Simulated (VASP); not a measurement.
# Al (P6/mmm) in VASP: further runs, part 2 of 2

VASP 6.6.1. Earlier steps stand in the parts before.

## 5. Relaxation of cell and atoms, r2SCAN, target pressure 20 GPa, at which the enthalpy is minimised

This run uses another cell than the first one, of 24.65 Å³/atom.

The input, POSCAR:

```
Al
1.0
    4.5467300000      0.0000000000      0.0000000000
   -2.2733700000      3.9375800000      0.0000000000
    0.0000000000      0.0000000000      2.7539300000
Al
2
Direct
    0.3333300000      0.6666700000      0.5000000000
    0.6666700000      0.3333300000      0.5000000000
```

The input, INCAR.step1:

```
SYSTEM = Al
PREC = Accurate
ENCUT = 600
ISMEAR = -1
SIGMA = 0.05
LREAL = .False.
LASPH = .True.
NELM = 60
GGA = PE
ALGO = Normal
EDIFF = 1E-4
LWAVE = .True.
LCHARG = .False.
```

The input, INCAR.step2:

```
SYSTEM = Al
PREC = Accurate
ENCUT = 600
EDIFF = 1E-7
ISMEAR = -1
SIGMA = 0.05
LREAL = .False.
LASPH = .True.
NELM = 60
ALGO = Normal
ISIF = 3
LWAVE = .False.
LCHARG = .False.
METAGGA = R2SCAN
LMIXTAU = .True.
IBRION = 2
NSW = 60
EDIFFG = -0.01
PSTRESS = 200.0
ISTART = 1
```

The input, KPOINTS:

```
regular mesh
0
Gamma
  7 7 10
  0 0 0
```

Potentials or basis: VASP PAW PBE potentials, release 64 (Al).

On the command line:

```bash
$ cat potpaw_PBE.64/Al/POTCAR > POTCAR
$ cp INCAR.step1 INCAR
$ mpirun -np 1 vasp_std > vasp.out
$ cp INCAR.step2 INCAR
$ mpirun -np 1 vasp_std > vasp.out
```

OUTCAR:

```text
SYSTEM = Al
   PREC = Accurate
   ENCUT = 600
   EDIFF = 1E-7
   ISMEAR = -1
   LREAL = .False.
   LASPH = .True.
   NELM = 60
   ISIF = 3
   METAGGA = R2SCAN
   IBRION = 2
   NSW = 60
   EDIFFG = -0.01
   PSTRESS = 200.0
   ISTART = 1

 ion  position               nearest neighbor table
   1  0.333  0.667  0.500-   2 2.63   2 2.63   2 2.63
   2  0.667  0.333  0.500-   1 2.63   1 2.63   1 2.63

  LATTYP: Found a hexagonal cell.
 ALAT       =     4.5467300000
 C/A-ratio  =     0.6056946421

  Lattice vectors:

 A1 = (   4.5467300000,   0.0000000000,   0.0000000000)
 A2 = (  -2.2733700000,   3.9375800000,   0.0000000000)
 A3 = (   0.0000000000,   0.0000000000,   2.7539300000)

Analysis of symmetry for initial positions (statically):
=====================================================================
 Subroutine PRICEL returns:
 Original cell was already a primitive cell.

 Routine SETGRP: Setting up the symmetry group for a
 hexagonal supercell.

 Subroutine GETGRP returns: Found  8 space group operations
 (whereof  8 operations were pure point group operations)
 out of a pool of 24 trial point group operations.

The static configuration has the point symmetry D_2h.

Analysis of symmetry for dynamics (positions and initial velocities):
[... 126 lines left out ...]
   ISMEAR =    -1;   SIGMA  =   0.05  broadening in eV -4-tet -1-fermi 0-gaus
   EFERMI_NEDOS =   21; number of points for ismear=-14 and -15
   IALGO  =     38    algorithm
   IMIX   =      4    mixing-type and parameters
     AMIX     =   0.40;   BMIX     =  1.00
     AMIX_MAG =   1.60;   BMIX_MAG =  1.00
  volume/ion in A,a.u.               =      24.65       166.36
  Fermi-wavevector in a.u.,A,eV,Ry     =   0.811269  1.533076  8.954770  0.658157
  Thomas-Fermi vector in A             =   1.920597
   LORBIT       =      0    0 simple, 1 ext, 2 COOP (PROOUT), +10 PAW based schemes
   METAGGA = R2SCAN    functional components
   LHFCALC =     F    Hartree Fock is set to
   AEXX    =    0.0000 exact exchange contribution
   IVDW    =     0    specifies the selected vdW correction
   LEPSILON=     F    determine dielectric tensor
   LRPA    =     F    only Hartree local field effects (RPA)
 conjugate gradient relaxation of ions
 non-spin polarized calculation
  energy-cutoff  :      600.00
  volume of cell :       49.30
 maximum number of plane-waves:      1661
   NGX = 19   NGY = 19   NGZ = 11

--------------------------------------- Ionic step        1  -------------------------------------------

 number of electron       6.0000000 magnetization

 Free energy of the ion-electron system (eV)
  ---------------------------------------------------
  ext. energy  EPLUGINS =         0.00000000
  ---------------------------------------------------
  free energy    TOTEN  =       -12.39192120 eV

  energy without entropy =      -12.38774145  energy(sigma->0) =      -12.38983132

 E-fermi :   3.9048     XC(G=0):  -8.9458

 val. band max:        3.7929143024   @ k =   0.2857  -0.0000   0.3000
 cond. band min:       3.9246408769   @ k =   0.4286   0.4286   0.4000
 fundamental gap:      0.1317265746
 Fermi energy:         3.9048235021
[... 716 lines left out ...]
--------------------------------------- Ionic step        7  -------------------------------------------

 number of electron       6.0000000 magnetization

 Free energy of the ion-electron system (eV)
  ---------------------------------------------------
  ext. energy  EPLUGINS =         0.00000000
  ---------------------------------------------------
  free energy    TOTEN  =       -11.85687374 eV

  energy without entropy =      -11.85244519  energy(sigma->0) =      -11.85465946

 E-fermi :   6.2111     XC(G=0):  -9.9451

 val. band max:        6.2089028506   @ k =   0.4286  -0.0000   0.0000
 cond. band min:       6.2418544964   @ k =   0.2857   0.2857   0.4000
 fundamental gap:      0.0329516458
 Fermi energy:         6.2111481799
[... 273 lines left out ...]
  energy  without entropy=      -11.8524451923  energy(sigma->0) =      -11.85465946

  enthalpy is  TOTEN    =        -7.1633882924 eV   P V=        4.6934854445

 reached required accuracy - stopping structural energy minimisation
```

Wall time 17 min (1 thread of Oxide Virtual Turin-like, shared host); peak memory 0.17 GiB.

What came out:

```
Free energy                                                : -11.8569 eV
Relaxed volume                                             : 18.80 Å³/atom
Relaxed cell                                               : a = 4.161 Å, b = 4.161 Å, c = 2.507 Å, α = 90.00°, β = 90.00°, γ = 120.00°
Space group after relaxing (to 0.1 Å)                      : P6/mmm (No. 191)
Energy change on relaxing (the run minimises the enthalpy) : +267.5 meV/atom
Ionic steps                                                : 7
Pressure after relaxing                                    : 20.0 GPa
Band gap on the k mesh                                     : zero (bands 3 and 4 overlap by 4.68 eV)
```

The path:
```tsv
step	energy change (eV)	largest force (eV/Å)	pressure (GPa)	volume (Å³)
1	0.0000	0.0003	-1.04	49.30
2	2.3728	0.0002	60.06	29.63
3	0.4936	0.0003	18.93	37.94
4	0.5296	0.0003	19.85	37.64
5	0.5563	0.0003	20.52	37.43
6	0.5188	0.0002	19.56	37.73
7	0.5350	0.0000	19.97	37.60
```

Final structure:
```yaml
crystal:
  lattice:
    - [4.16142, 0.00003, 0.00000]
    - [-2.08068, 3.60391, 0.00000]
    - [0.00000, 0.00000, 2.50703]
  atoms:
    - { symbol: Al, position: [0.33333, 0.66667, 0.50000] }
    - { symbol: Al, position: [0.66667, 0.33333, 0.50000] }
```

Caveat: the cell is relaxed towards a set pressure, so the run minimises the enthalpy, not the energy; the volume moved by over 15 % at a fixed basis, so the end points are rough; the PAW data sets were made with another functional, which shifts forces and pressure a little.

## 6. Relaxation of cell and atoms, r2SCAN, target pressure 30 GPa, at which the enthalpy is minimised

This run uses another cell than the first one, of 24.65 Å³/atom.

POSCAR is that of step 5.

The input, INCAR.step1:

```
PREC = Accurate ; ENCUT = 600
ISMEAR = -1 ; SIGMA = 0.05
LREAL = F ; LASPH = T
NELM = 60 ; GGA = PE
ALGO = Normal ; EDIFF = 1E-4
LWAVE = T ; LCHARG = F
```

The input, INCAR.step2:

```
PREC = Accurate ; ENCUT = 600
EDIFF = 1E-7 ; ISMEAR = -1
SIGMA = 0.05 ; LREAL = F
LASPH = T ; NELM = 60
ALGO = Normal ; ISIF = 3
LWAVE = F ; LCHARG = F
METAGGA = R2SCAN ; LMIXTAU = T
IBRION = 2 ; NSW = 60
EDIFFG = -0.01 ; PSTRESS = 300.0
ISTART = 1
```

The input, KPOINTS:

```
Automatic mesh
0
Gamma
  7 7 10
```

Potentials or basis: VASP PAW PBE potentials, release 64 (Al).

On the command line:

```bash
$ cat potpaw_PBE.64/Al/POTCAR > POTCAR
$ cp INCAR.step1 INCAR
$ mpirun -np 1 vasp_std > vasp.out
$ cp INCAR.step2 INCAR
$ mpirun -np 1 vasp_std > vasp.out
```

It took 18 min on 1 thread of Oxide Virtual Turin-like, shared host; peak memory 0.17 GiB.

It converged, with:

* Free energy: -11.4328 eV
* Relaxed volume: 17.43 Å³/atom
* Relaxed cell: a = 4.062 Å, b = 4.062 Å, c = 2.439 Å, α = 90.00°, β = 90.00°, γ = 120.00°
* Space group after relaxing (to 0.1 Å): P6/mmm (No. 191)
* Energy change on relaxing (the run minimises the enthalpy): +479.6 meV/atom
* Ionic steps: 7
* Pressure after relaxing: 29.9 GPa
* Band gap on the k mesh: zero (bands 3 and 4 overlap by 4.88 eV)

The path:
| step | energy change (eV) | largest force (eV/Å) | pressure (GPa) | volume (Å³) |
| --- | --- | --- | --- | --- |
| 1 | 0.0000 | 0.0003 | -1.04 | 49.30 |
| 2 | 6.8327 | 0.0004 | 155.11 | 22.47 |
| 3 | 0.7406 | 0.0004 | 24.99 | 36.13 |
| 4 | 0.9002 | 0.0004 | 28.68 | 35.18 |
| 5 | 0.9595 | 0.0004 | 30.02 | 34.86 |
| 6 | 0.9603 | 0.0005 | 29.84 | 34.85 |
| 7 | 0.9591 | 0.0001 | 29.93 | 34.85 |

Final structure:
```
CELL_PARAMETERS angstrom
4.06245 0.00004 0.00000
-2.03120 3.51820 0.00000
0.00000 0.00000 2.43852
ATOMIC_POSITIONS crystal
Al 0.33333 0.66667 0.50000
Al 0.66667 0.33333 0.50000
```

Levels at points of the mesh, in eV from the Fermi level:
| k point | band 1 | band 2 | band 3 | band 4 | band 5 | band 6 |
| --- | --- | --- | --- | --- | --- | --- |
| (0.00, 0.00, 0.00) | -11.43 | -1.44 | -1.44 | 0.79 | 1.99 | 1.99 |
| (0.00, 0.00, 0.50) | -5.26 | -4.85 | 3.57 | 3.57 | 4.01 | 5.47 |

Caveat: the cell is relaxed towards a set pressure, so the run minimises the enthalpy, not the energy; the volume moved by over 15 % at a fixed basis, so the end points are rough; the PAW data sets were made with another functional, which shifts forces and pressure a little.

## 7. The runs side by side

```tsv
task	level	cell	cutoff (eV)	gap on the mesh (eV)	pressure (GPa)
single point	PBE	a = 4.636, b = 4.636, c = 2.808 Å, angles 90.0, 90.0, 120.0°, 2 atoms	500	none	-2.3
single point	PBE	a = 4.577, b = 4.577, c = 2.772 Å, angles 90.0, 90.0, 120.0°, 2 atoms	500	none	-0.9
relaxation of cell and atoms	r2SCAN	relaxed to 10 GPa from a = 4.547, b = 4.547, c = 2.754 Å, angles 90.0, 90.0, 120.0°, 2 atoms	600	none	10.0
relaxation of cell and atoms	r2SCAN	relaxed to 20 GPa from a = 4.547, b = 4.547, c = 2.754 Å, angles 90.0, 90.0, 120.0°, 2 atoms	600	none	20.0
relaxation of cell and atoms	r2SCAN	relaxed to 30 GPa from a = 4.547, b = 4.547, c = 2.754 Å, angles 90.0, 90.0, 120.0°, 2 atoms	600	none	29.9
```

Alike in all rows: potentials or basis VASP PAW PBE potentials, release 64 (Al); no spin polarisation; k mesh 7 × 7 × 10; smearing fermi-dirac 0.05 eV.

Caveats: the cell is relaxed towards a set pressure, so the run minimises the enthalpy, not the energy (at least some runs); the volume moved by over 15 % at a fixed basis, so the end points are rough (at least some runs); the PAW data sets were made with another functional, which shifts forces and pressure a little (at least some runs).

Absolute energies hang on the potentials; compare differences alone.

The gap in the log of VASP goes by the Fermi energy; the results here count the filled bands.